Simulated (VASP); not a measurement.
The system is ZrGe2Pd3.

```
Zr Ge Pd
1.0
     2.58799   -4.33635    0.00000
     2.58799    4.33635    0.00000
     0.00000    0.00000    4.06439
Zr Ge Pd
1 2 3
Cartesian
  2.5880 0.0000 0.0000
  1.2940 2.1682 2.0322
  1.2940 -2.1682 2.0322
  2.5880 2.9476 0.0000
  2.5880 -2.9476 0.0000
  0.0000 0.0000 2.0322
```

The cell was generated, and may not be a known phase.

| Property | Result |
| --- | --- |
| Program | VASP 6.6.1 |
| Task | relaxation of cell and atoms |
| Functional | PBE |
| Potentials or basis | VASP PAW PBE potentials, release 64 (Zr_sv, Ge_d, Pd) |
| Cutoff | 600 eV |
| k mesh | 4 × 4 × 4 |
| Occupations | gaussian, width 0.2 eV |
| Spin | no spin polarisation |

At the start: pressure 24.8 GPa; volume 15.20 Å³/atom.

Problem. How do energy, volume and symmetry change on relaxing?

Solution. Over 10 steps the energy falls by 224.6 meV/atom and the volume is 17.10 Å³/atom (+12.5 %); space group Cmmm (No. 65, to 0.1 Å) before and after.

The path:
| step | energy change (eV) | largest force (eV/Å) | pressure (GPa) | volume (Å³) |
| --- | --- | --- | --- | --- |
| 1 | 0.0000 | 2.5226 | 24.81 | 91.22 |
| 2 | 0.1941 | 0.1733 | -16.82 | 125.68 |
| 3 | -1.1628 | 0.8923 | -3.22 | 105.39 |
| 4 | -1.1658 | 0.9345 | -2.36 | 104.75 |
| 5 | -1.1660 | 0.9536 | -2.00 | 104.46 |
| 6 | -1.3001 | 0.5861 | -0.08 | 102.48 |
| 7 | -1.3228 | 0.3322 | 1.68 | 101.24 |
| 8 | -1.3381 | 0.0991 | -1.05 | 103.25 |
| 9 | -1.3389 | 0.1458 | -0.53 | 102.86 |
| 10 | -1.3479 | 0.0701 | -0.11 | 102.59 |

Final structure:
```cif
data_structure
_symmetry_space_group_name_H-M 'P 1'
_symmetry_Int_Tables_number 1
_cell_length_a 5.1368
_cell_length_b 5.1368
_cell_length_c 4.4586
_cell_angle_alpha 90.000
_cell_angle_beta 90.000
_cell_angle_gamma 119.308
_cell_volume 102.59
loop_
_atom_site_label
_atom_site_type_symbol
_atom_site_fract_x
_atom_site_fract_y
_atom_site_fract_z
_atom_site_occupancy
Zr1 Zr 0.50000 0.50000 0.00000 1
Ge1 Ge 0.00000 0.50000 0.50000 1
Ge2 Ge 0.50000 0.00000 0.50000 1
Pd1 Pd 0.17876 0.82124 0.00000 1
Pd2 Pd 0.82124 0.17876 0.00000 1
Pd3 Pd 0.00000 0.00000 0.50000 1
```

Caveat: the k points lie up to 0.35 Å⁻¹ apart in the final cell, too coarse for converged energies and pressures of a metal; the relaxation stopped at a loose force limit of 0.08 eV/Å, so its end isn't a converged minimum.

The PBE cell relaxation behind this (6 atoms in its input) took 23 min on one MPI rank of Intel Xeon 6975P-C (Granite Rapids). Launch command: `mpirun -np 1 vasp_std > vasp.out`. The host was shared, so the time is rough.
